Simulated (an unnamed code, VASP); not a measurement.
**YbI3: VASP beside the unnamed code**

```
Yb I
1.0
     0.00000    4.23450    4.23450
     4.23450    0.00000    4.23450
     4.23450    4.23450    0.00000
Yb I
1 3
Direct
  0.00000 0.00000 0.00000
  0.50000 0.50000 0.50000
  0.25000 0.25000 0.25000
  0.75000 0.75000 0.75000
```

Alike in both runs: task single point; functional PBE; k mesh 8 × 8 × 8; occupations gaussian, width 0.05 eV; collinear spin.

```csv
,VASP,unnamed code
version,VASP 6.6.1,unnamed code
potentials or method,"VASP PAW PBE potentials, release 64 (Yb, I)","scalar-relativistic, plane waves, PAW"
plane-wave cutoff (eV),520,420
valence electrons in the cell,45,75
```

|  | VASP | unnamed code | unnamed code less VASP |
| --- | --- | --- | --- |
| gap on the k mesh at the Fermi level (eV) | none | none | - |
| pressure (GPa) | -1.0 | -2.0 | -1.06 |
| net moment per atom (μB) | 0.02 | 0.00 | -0.023 |
| size of the moment on the site where the two differ most (μB) | 0.04 | 0.00 | -0.043 |

Site moments also hang on the region over which each program counts them. A gap of «none» marks a metal or a gap that the smearing closes. VASP's potentials hold 45 valence electrons a cell and the unnamed code's 75, so a difference there can come from the potentials and not from the codes. The unnamed code's warnings: given moment on shells, seeded moment not kept.

Neither program's run includes spin-orbit coupling.

Run times:

|  | VASP | unnamed code |
| --- | --- | --- |
| wall time | not given | 26 s |
| run on | 1 core | 2 threads |
| processor | Intel Xeon Platinum 8488C (Sapphire Rapids) | Arm Neoverse V2 |
| launch command | `mpirun -np 1 vasp_std > vasp.out` | `dft run input.yaml --threads 2 --pin off --max-ram 2662MiB --backend cpu --events-out ev --progress --plain --runs-dir out` |

Each run was timed once on a shared host, so it is rough. A run may also have computed things that aren't shown. The unnamed code was a development build. These times show the scale of the cost.
